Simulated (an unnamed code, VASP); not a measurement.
## Two plane-wave programs on TiPdSe4

File INCAR:

```
ALGO = Normal ; EDIFF = 1E-6
EDIFFG = -0.08 ; ENCUT = 600
GGA = PE ; IBRION = 2
ISIF = 3 ; ISMEAR = 0
ISPIN = 2 ; LASPH = T
LCHARG = F ; LMAXMIX = 4
LORBIT = 11 ; LREAL = F
LWAVE = F ; MAGMOM = 1 0 0 0 0 0
NELM = 150 ; NSW = 36
PREC = Accurate ; SIGMA = 0.15
```

File KPOINTS:

```
k-points
0
Gamma
  3 3 2
```

Contents of POSCAR:

```
TiPdSe4
1.0
    5.2628361700      0.0000000000      0.0000000000
   -2.6314180900      4.5577498200      0.0000000000
    0.0000000000      0.0000000000      6.6334147200
Ti Pd Se
1 1 4
Direct
    0.0000000000      0.0000000000      0.0000000000
    0.0000000000      0.0000000000      0.5000000000
    0.3333333300      0.6666666700      0.0000000000
    0.6666666700      0.3333333300      0.0000000000
    0.3333333300      0.6666666700      0.5000000000
    0.6666666700      0.3333333300      0.5000000000
```

Input for the unnamed code:

```yaml
crystal:
  lattice:
    - [5.26283617, 0.0, 0.0]
    - [-2.63141809, 4.55774982, 0.0]
    - [0.0, 0.0, 6.63341472]
  atoms:
    - { symbol: Ti, position: [0.0, 0.0, 0.0], spin: 1.0 }
    - { symbol: Pd, position: [0.0, 0.0, 0.5] }
    - { symbol: Se, position: [0.33333333, 0.66666667, 0.0] }
    - { symbol: Se, position: [0.66666667, 0.33333333, 0.0] }
    - { symbol: Se, position: [0.33333333, 0.66666667, 0.5] }
    - { symbol: Se, position: [0.66666667, 0.33333333, 0.5] }
basis:
  ecutwfc: 420
kpoints:
  mp_grid: { grid: [3, 3, 2] }
hamiltonian:
  xc: pbe
scf:
  occupations: { method: gaussian, width: 0.15 }
  lower_state_search: "off"
output:
  forces: true
  stress: true
  eigenvalues: true
  populations: true
magnetization:
  spin_polarized: true
relax:
  adjacent_minimum: "off"
  f_tol: 0.08
  max_steps: 16
  cell: { stress_tol: 0.8 }
```

Alike in both runs: task relaxation of cell and atoms; functional PBE; k mesh 3 × 3 × 2; occupations gaussian, width 0.15 eV; collinear spin.

|  | VASP | unnamed code |
| --- | --- | --- |
| version | VASP 6.6.1 | unnamed code |
| potentials or method | VASP PAW PBE potentials, release 64 (Ti_sv, Pd, Se), cutoff 600 eV | scalar-relativistic, plane waves, PAW |
| valence electrons in the cell | 46 | 94 |

|  | VASP | unnamed code | unnamed code less VASP |
| --- | --- | --- | --- |
| gap on the k mesh at the Fermi level, each at its own relaxed structure (eV) | none | none | - |
| net moment per atom (μB) | 0.00 | 0.13 | +0.130 |
| size of the moment on the site where the two differ most (μB) | 0.00 | 0.55 | +0.546 |
| relaxed volume (Å³/atom) | 19.65 | 19.66 | +0.010 |
| relaxed length of the cell vector where the two differ most in proportion (Å) | 5.682 | 5.670 | -0.0115 |

The net moments are unlike, so the other rows may belong to different states. Site moments also hang on the region over which each program counts them. A gap of «none» marks a metal or a gap that the smearing closes. VASP's potentials hold 46 valence electrons a cell and the unnamed code's 94, so a difference there can come from the potentials and not from the codes.

The k mesh is coarse, so the values compare programs but aren't converged. Noted on VASP's run: the volume moved by over 15 %.

Run times:

|  | unnamed code | VASP |
| --- | --- | --- |
| wall time | 57 s | not given |
| run on | 1 thread | 1 core |
| processor | Arm Neoverse V1 | Intel Xeon 8259CL |
| launch command | `dft run input.yaml --threads 1 --pin off --max-ram 2560MiB --backend cpu --events-out ev --progress --plain --runs-dir out` | `mpirun -np 1 vasp_std > vasp.out` |

Each run was timed once on a host shared with other jobs, which can slow it. The unnamed code's time covers its whole relaxation, of 5 steps. The unnamed code was a development build. These times show the scale of the cost.
